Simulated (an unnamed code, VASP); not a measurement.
**Ca: VASP beside the unnamed code**

The input INCAR:

```
  ALGO = Normal
  EDIFF = 1E-6
  ENCUT = 520
  GGA = PE
  ISIF = 2
  ISMEAR = 0
  LASPH = True
  LCHARG = True
  LELF = True
  LREAL = False
  LVHAR = True
  LWAVE = False
  NBANDS = 11
  NELM = 80
  PREC = Accurate
  SIGMA = 0.15
```

File KPOINTS:

```
k-points
0
Gamma
  14 14 14
```

File POSCAR:

```
Ca
1.0
    0.0000000000      2.5706640000      2.6824320000
    2.5706640000      0.0000000000      2.6824320000
    2.5706640000      2.5706640000      0.0000000000
Ca
1
Direct
    0.0000000000      0.0000000000      0.0000000000
```

Input for the unnamed code:

```yaml
crystal:
  lattice:
    - [0.0, 2.570664, 2.682432]
    - [2.570664, 0.0, 2.682432]
    - [2.570664, 2.570664, 0.0]
  atoms:
    - { symbol: Ca, position: [0.0, 0.0, 0.0] }
basis:
  ecutwfc: 420
kpoints:
  mp_grid: { grid: [14, 14, 14] }
hamiltonian:
  xc: pbe
scf:
  occupations: { method: gaussian, width: 0.15 }
output:
  forces: true
  stress: true
  eigenvalues: true
```

Change from the starting cell: strain -0.080 along x and y, -0.040 along z, atoms carried along.

Alike in both runs: task single point; functional PBE; k mesh 14 × 14 × 14; occupations gaussian, width 0.15 eV; no spin polarisation.

|  | VASP | unnamed code |
| --- | --- | --- |
| version | VASP 6.6.1 | unnamed code |
| potentials or method | VASP PAW PBE potentials, release 64 (Ca_sv) | scalar-relativistic, plane waves, PAW |
| plane-wave cutoff (eV) | 520 | 420 |
| valence electrons in the cell | 10 | 10 |

|  | VASP | unnamed code | unnamed code less VASP |
| --- | --- | --- | --- |
| gap on the k mesh at the Fermi level (eV) | none | none | - |
| pressure (GPa) | 4.0 | 4.0 | -0.01 |
| traceless stress, the component that is largest in VASP (GPa) | -0.28 | -0.28 | 0.000 |

A gap of «none» marks a metal or a gap that the smearing closes. The functional is the same, so the differences come from potentials, cutoffs and numerics.

Time and hardware:

- unnamed code: 4.1 s of wall time on 1 thread of an Arm Neoverse V1, started by `dft run input.yaml --threads 1 --pin off --max-ram 2560MiB --backend cpu --events-out ev --progress --plain --runs-dir out`.

Each time is that of a single run on a shared host, so it is rough. A run may also have computed things that aren't shown. The unnamed code was a development build. These times show the scale of the cost.
